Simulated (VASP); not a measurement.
# LiZr4N3 (P6/mmm) in VASP: single point with PBE

Aim: the single point of LiZr4N3 with PBE.

Everything below comes from runs of VASP 6.6.1. Logs are shortened: lines on timing, memory, paths and dates and some standing lists are left out, and cuts for length are marked.

## Step 1: The cell of the first run

The structure is hexagonal, space group P6/mmm (No. 191). Conventional cell: a = 4.299 Å, b = 4.299 Å, c = 7.877 Å, α = 90.00°, β = 90.00°, γ = 120.00°. Within 3.3 Å of Li (site symmetry 6/mmm) lie 8 Zr at 2.48 to 2.63 Å. Within 3.3 Å of Zr (site symmetry -6m2) lie 3 Zr at 2.48 Å and 3 Li at 2.48 Å. Within 3.3 Å of Zr (site symmetry 6mm) lie 6 N at 2.51 Å and 1 Zr at 2.61 Å and 1 Li at 2.63 Å. N (site symmetry mmm) has 4 N at 2.15 Å and 4 Zr at 2.51 Å within 2.8 Å.

The cell was generated, and may not be a known phase.

## Step 2: Single point, PBE

INCAR reads:

```
SYSTEM = LiZr4N3
ALGO = Normal ; EDIFF = 1E-6
ENCUT = 750 ; GGA = PE
GGA_COMPAT = .False. ; ISIF = 2
ISMEAR = 0 ; LASPH = .True.
LCHARG = .False. ; LREAL = .False.
LWAVE = .False. ; NBANDS = 43
NELM = 120 ; PREC = Accurate
SIGMA = 0.15
```

KPOINTS reads:

```
k-points
0
Gamma
  3 3 2
  0 0 0
```

POSCAR reads:

```
LiZr4N3
1.0
    4.2989221430      0.0000000000      0.0000000000
   -2.1494610715      3.7229757847      0.0000000000
    0.0000000000      0.0000000000      7.8768724860
Li Zr N
1 4 3
Direct
    0.0000000000      0.0000000000      0.5000000000
    0.3333333333      0.6666666667      0.5000000000
    0.6666666667      0.3333333333      0.5000000000
    0.0000000000      0.0000000000      0.8344903844
    0.0000000000      0.0000000000      0.1655096156
    0.5000000000      0.0000000000      0.0000000000
    0.0000000000      0.5000000000      0.0000000000
    0.5000000000      0.5000000000      0.0000000000
```

Potentials or basis: VASP PAW PBE potentials, release 64 (Li_sv, Zr_sv, N).

Run with:

```
$ cat potpaw_PBE.64/Li_sv/POTCAR potpaw_PBE.64/Zr_sv/POTCAR potpaw_PBE.64/N/POTCAR > POTCAR
$ mpirun -np 1 vasp_std > vasp.out
```

OUTCAR:

```text
SYSTEM = LiZr4N3
   EDIFF = 1E-6
   ENCUT = 750
   GGA = PE
   ISIF = 2
   ISMEAR = 0
   LASPH = .True.
   LREAL = .False.
   NELM = 120
   PREC = Accurate

 ion  position               nearest neighbor table
   1  0.000  0.000  0.500-   2 2.48   3 2.48   2 2.48   3 2.48   3 2.48   2 2.48   4 2.63   5 2.63

   2  0.333  0.667  0.500-   3 2.48   1 2.48   3 2.48   1 2.48   1 2.48   3 2.48   4 3.62   5 3.62
                             5 3.62   4 3.62   5 3.62   4 3.62
   3  0.667  0.333  0.500-   2 2.48   1 2.48   2 2.48   1 2.48   1 2.48   2 2.48   4 3.62   5 3.62
                             4 3.62   5 3.62   4 3.62   5 3.62
   4  0.000  0.000  0.834-   7 2.51   8 2.51   7 2.51   8 2.51   6 2.51   6 2.51   5 2.61   1 2.63
                             3 3.62   2 3.62   3 3.62   2 3.62   3 3.62   2 3.62
   5  0.000  0.000  0.166-   7 2.51   8 2.51   7 2.51   8 2.51   6 2.51   6 2.51   4 2.61   1 2.63
                             3 3.62   2 3.62   3 3.62   2 3.62   3 3.62   2 3.62
   6  0.500  0.000  0.000-   4 2.51   5 2.51   4 2.51   5 2.51
   7  0.000  0.500  0.000-   4 2.51   5 2.51   4 2.51   5 2.51
   8  0.500  0.500  0.000-   4 2.51   5 2.51   4 2.51   5 2.51

  LATTYP: Found a hexagonal cell.
 ALAT       =     4.2989221430
 C/A-ratio  =     1.8322901006

  Lattice vectors:

 A1 = (   4.2989221430,   0.0000000000,   0.0000000000)
 A2 = (  -2.1494610715,   3.7229757847,   0.0000000000)
 A3 = (   0.0000000000,   0.0000000000,   7.8768724860)

Analysis of symmetry for initial positions (statically):
=====================================================================
 Subroutine PRICEL returns:
 Original cell was already a primitive cell.

 Routine SETGRP: Setting up the symmetry group for a
 hexagonal supercell.

 Subroutine GETGRP returns: Found 24 space group operations
 (whereof 24 operations were pure point group operations)
 out of a pool of 24 trial point group operations.

The static configuration has the point symmetry D_6h.

Analysis of symmetry for dynamics (positions and initial velocities):
=====================================================================
 Subroutine PRICEL returns:
 Original cell was already a primitive cell.

 Routine SETGRP: Setting up the symmetry group for a
 hexagonal supercell.

 Subroutine GETGRP returns: Found 24 space group operations
 (whereof 24 operations were pure point group operations)
 out of a pool of 24 trial point group operations.

The dynamic configuration has the point symmetry D_6h.

 Subroutine INISYM returns: Found 24 space group operations
 (whereof 24 operations are pure point group operations),
 and found     1 'primitive' translations

----------------------------------------------------------------------------------------

                                     Primitive cell

  volume of cell :     126.0676

  direct lattice vectors                    reciprocal lattice vectors
     4.298922143  0.000000000  0.000000000     0.232616448  0.134301169  0.000000000
    -2.149461072  3.722975785  0.000000000     0.000000000  0.268602338  0.000000000
     0.000000000  0.000000000  7.876872486     0.000000000  0.000000000  0.126953940

  length of vectors
     4.298922143  4.298922143  7.876872486     0.268602338  0.268602338  0.126953940

  position of ions in fractional coordinates (direct lattice)
     0.000000000  0.000000000  0.500000000
     0.333333333  0.666666667  0.500000000
     0.666666667  0.333333333  0.500000000
     0.000000000  0.000000000  0.834490384
     0.000000000  0.000000000  0.165509616
     0.500000000  0.000000000  0.000000000
     1.000000000  0.500000000  0.000000000
     0.500000000  0.500000000  0.000000000

  ion indices of the primitive-cell ions
   primitive index   ion index
                 1           1
                 2           2
                 3           3
                 4           4
                 5           5
                 6           6
                 7           7
                 8           8

----------------------------------------------------------------------------------------

 KPOINTS: k-points

Automatic generation of k-mesh.
 Grid dimensions read from file:
 generate k-points for:    3    3    2

 Generating k-lattice:

  Cartesian coordinates                     Fractional coordinates (reciprocal lattice)
     0.077538816  0.044767056  0.000000000     0.333333333  0.000000000  0.000000000
     0.000000000  0.089534113  0.000000000     0.000000000  0.333333333  0.000000000
     0.000000000  0.000000000  0.063476970     0.000000000  0.000000000  0.500000000

  Length of vectors
     0.089534113  0.089534113  0.063476970

  Shift w.r.t. Gamma in fractional coordinates (k-lattice)
     0.000000000  0.000000000  0.000000000

 Subroutine IBZKPT returns following result:
 ===========================================

 Found      6 irreducible k-points:

 Following reciprocal coordinates:
            Coordinates               Weight
  0.000000  0.000000  0.000000      1.000000
  0.333333 -0.000000  0.000000      6.000000
  0.333333  0.333333  0.000000      2.000000
  0.000000  0.000000  0.500000      1.000000
  0.333333 -0.000000  0.500000      6.000000
  0.333333  0.333333  0.500000      2.000000
   k-points           NKPTS =      6   k-points in BZ     NKDIM =      6   number of bands    NBANDS=     43
   number of dos      NEDOS =    301   number of ions     NIONS =      8
   total plane-waves  NPLWV = 112000
   dimension x,y,z NGX =    40 NGY =   40 NGZ =   70
   dimension x,y,z NGXF=    80 NGYF=   80 NGZF=  140
   ions per type =               1   4   3
   NGX,Y,Z   is equivalent  to a cutoff of  15.47, 15.47, 14.77 a.u.
   NGXF,Y,Z  is equivalent  to a cutoff of  30.94, 30.94, 29.55 a.u.
 SYSTEM =  LiZr4N3
   PREC   = accura    normal or accurate (medium, high low for compatibility)
   ISTART =      0    job   : 0-new  1-cont  2-samecut
   ICHARG =      2    charge: 1-file 2-atom 10-const
   ISPIN  =      1    spin polarized calculation?
   LNONCOLLINEAR =      F non collinear calculations
   LSORBIT =      F    spin-orbit coupling
   LASPH  =      T    aspherical Exc in radial PAW
   ENCUT  =  750.0 eV  55.12 Ry    7.42 a.u.   9.60  9.60 17.59*2*pi/ulx,y,z
   NELM   =    120;   NELMIN=  2; NELMDL= -5     # of ELM steps
   EDIFF  = 0.1E-05   stopping-criterion for ELM
   LREAL  =      F    real-space projection
   EDIFFG = 0.1E-04   stopping-criterion for IOM
   NSW    =      0    number of steps for IOM
   IBRION =     -1    ionic relax: 0-MD 1-quasi-New 2-CG
   NFREE  =      0    steps in history (QN), initial steepest desc. (CG)
   ISIF   =      2    stress and relaxation
   ISYM   =      2    0-nonsym 1-usesym 2-fastsym
   POTIM  = 0.5000    time-step for ionic-motion
   TEBEG  =    0.0;   TEEND  =   0.0 temperature during run
   PSTRESS=    0.0 pullay stress
   NELECT =      66.0000    total number of electrons
   NUPDOWN=      -1.0000    fix difference up-down
   EMIN   =  10.00;   EMAX   =-10.00  energy-range for DOS
   EFERMI =   0.00;   METHOD = LEGACY
   ISMEAR =     0;   SIGMA  =   0.15  broadening in eV -4-tet -1-fermi 0-gaus
   EFERMI_NEDOS =   21; number of points for ismear=-14 and -15
   IALGO  =     38    algorithm
   IMIX   =      4    mixing-type and parameters
     AMIX     =   0.40;   BMIX     =  1.00
     AMIX_MAG =   1.60;   BMIX_MAG =  1.00
  volume/ion in A,a.u.               =      15.76       106.34
  Fermi-wavevector in a.u.,A,eV,Ry     =   1.319436  2.493372 23.686531  1.740911
  Thomas-Fermi vector in A             =   2.449334
   LORBIT       =      0    0 simple, 1 ext, 2 COOP (PROOUT), +10 PAW based schemes
   GGA     = PE    functional components
   LHFCALC =     F    Hartree Fock is set to
   AEXX    =    0.0000 exact exchange contribution
   IVDW    =     0    specifies the selected vdW correction
   LEPSILON=     F    determine dielectric tensor
   LRPA    =     F    only Hartree local field effects (RPA)
 non-spin polarized calculation
 Gauss-broadening in eV      SIGMA  =   0.15
  energy-cutoff  :      750.00
  volume of cell :      126.07
 maximum number of plane-waves:      5916
 NGX is ok and might be reduce to    40

 number of electron      65.9999999 magnetization

 Free energy of the ion-electron system (eV)
  ---------------------------------------------------
  ext. energy  EPLUGINS =         0.00000000
  ---------------------------------------------------
  free energy    TOTEN  =       -51.96594766 eV

  energy without entropy =      -51.88502785  energy(sigma->0) =      -51.92548775

 E-fermi :   7.3718     XC(G=0): -10.9246

 val. band max:        7.2566360934   @ k =   0.0000   0.0000   0.0000
 cond. band min:       7.4025593634   @ k =   0.0000   0.0000   0.0000
 fundamental gap:      0.1459232700
 Fermi energy:         7.3717913572

 k-point     1 :       0.0000    0.0000    0.0000
  band No.  band energies     occupation
      1     -42.0571      2.00000
      2     -41.8407      2.00000
      3     -41.1856      2.00000
      4     -40.1477      2.00000
      5     -37.4611      2.00000
      6     -20.7395      2.00000
[... 35 lines left out ...]
     42      10.2816      0.00000
     43      10.2816      0.00000

 k-point     2 :       0.3333   -0.0000    0.0000
  band No.  band energies     occupation
      1     -42.0553      2.00000
      2     -41.8394      2.00000
      3     -40.9759      2.00000
      4     -40.3804      2.00000
      5     -37.4729      2.00000
      6     -20.7290      2.00000
[... 35 lines left out ...]
     42      10.5591      0.00000
     43      10.8162      0.00000

 k-point     3 :       0.3333    0.3333    0.0000
  band No.  band energies     occupation
      1     -42.0545      2.00000
      2     -41.8388      2.00000
      3     -40.6834      2.00000
      4     -40.6834      2.00000
      5     -37.4800      2.00000
      6     -20.7471      2.00000
[... 35 lines left out ...]
     42      10.1478      0.00000
     43      10.2240      0.00000

 k-point     4 :       0.0000    0.0000    0.5000
  band No.  band energies     occupation
      1     -42.0566      2.00000
      2     -41.8413      2.00000
      3     -41.1855      2.00000
      4     -40.1477      2.00000
      5     -37.4610      2.00000
      6     -20.7481      2.00000
[... 35 lines left out ...]
     42      10.9307      0.00000
     43      11.0458      0.00000

 k-point     5 :       0.3333   -0.0000    0.5000
  band No.  band energies     occupation
      1     -42.0550      2.00000
      2     -41.8398      2.00000
      3     -40.9759      2.00000
      4     -40.3804      2.00000
      5     -37.4728      2.00000
      6     -20.7301      2.00000
[... 35 lines left out ...]
     42      10.3933      0.00000
     43      10.4226      0.00000

 k-point     6 :       0.3333    0.3333    0.5000
  band No.  band energies     occupation
      1     -42.0542      2.00000
      2     -41.8391      2.00000
      3     -40.6834      2.00000
      4     -40.6834      2.00000
      5     -37.4800      2.00000
      6     -20.7212      2.00000
[... 35 lines left out ...]
     42      10.0488      0.00000
     43      10.0488      0.00000

------------------------ aborting loop because EDIFF is reached ----------------------------------------

  FORCE on cell =-STRESS in cart. coord.  units (eV):
  Direction    XX          YY          ZZ          XY          YZ          ZX
  --------------------------------------------------------------------------------------
  -------------------------------------------------------------------------------------
  Total       -0.0409629     -0.0409629     -0.3002820      0.0000000     -0.0000000      0.0000000
  in kB       -0.5205925     -0.5205925     -3.8162455      0.0000000     -0.0000000      0.0000000
  external PRESSURE =      -1.6191435 kB  Pullay stress =       0.0000000 kB

 VOLUME and BASIS-vectors are now :
 -----------------------------------------------------------------------------
  energy-cutoff  :      750.00
  volume of cell :      126.07
      direct lattice vectors                 reciprocal lattice vectors
     4.298922143  0.000000000  0.000000000     0.232616448  0.134301169  0.000000000
    -2.149461072  3.722975785  0.000000000     0.000000000  0.268602338  0.000000000
     0.000000000  0.000000000  7.876872486     0.000000000  0.000000000  0.126953940

 POSITION                                       TOTAL-FORCE (eV/Angst)
 -----------------------------------------------------------------------------------
      0.00000      0.00000      3.93844         0.000000      0.000000     -0.000000
     -0.00000      2.48198      3.93844        -0.000000      0.000000     -0.000000
      2.14946      1.24099      3.93844         0.000000     -0.000000     -0.000000
      0.00000      0.00000      6.57317         0.000000      0.000000     -0.057459
      0.00000      0.00000      1.30370        -0.000000     -0.000000      0.057459
      2.14946      0.00000      0.00000         0.000000      0.000000     -0.000000
     -1.07473      1.86149      0.00000         0.000000      0.000000     -0.000000
      1.07473      1.86149      0.00000         0.000000      0.000000     -0.000000
 -----------------------------------------------------------------------------------
    total drift:                               -0.000000      0.000000     -0.000000

  FREE ENERGIE OF THE ION-ELECTRON SYSTEM (eV)
  ---------------------------------------------------
  free  energy   TOTEN  =       -51.9659476552 eV

  energy  without entropy=      -51.8850278540  energy(sigma->0) =      -51.92548775
```

Wall time 69 s (1 thread of Intel Xeon 8481C, shared host); peak memory 0.34 GiB.

Results:

```yaml
Free_energy: -51.9659 eV
Pressure: -0.2 GPa
Largest_force: 0.057 eV/Å
Band_gap_on_the_k_mesh: zero (bands 33 and 34 overlap by 0.36 eV)
```

Forces on the atoms (eV/Å):
```
Li   0.000  0.000  0.000
Zr   0.000  0.000  0.000
Zr   0.000  0.000  0.000
Zr   0.000  0.000 -0.057
Zr   0.000  0.000  0.057
N    0.000  0.000  0.000
N    0.000  0.000  0.000
N    0.000  0.000  0.000
```

Stress tensor (GPa, compression positive):
```
-0.05  0.00  0.00
 0.00 -0.05  0.00
 0.00  0.00 -0.38
```

Levels at points of the mesh, in eV from the Fermi level:
| k point | band 28 | band 29 | band 30 | band 31 | band 32 | band 33 | band 34 | band 35 | band 36 | band 37 |
| --- | --- | --- | --- | --- | --- | --- | --- | --- | --- | --- |
| (0.00, 0.00, 0.00) | -1.18 | -0.67 | -0.67 | -0.12 | 0.03 | 0.08 | 0.08 | 1.71 | 1.71 | 2.00 |
| (0.00, 0.00, 0.50) | -1.42 | -0.72 | -0.72 | -0.38 | -0.33 | -0.33 | -0.18 | 1.72 | 1.72 | 2.00 |

Caveat: the k points lie up to 0.56 Å⁻¹ apart.

The gap in the log of VASP goes by the Fermi energy; the results here count the filled bands.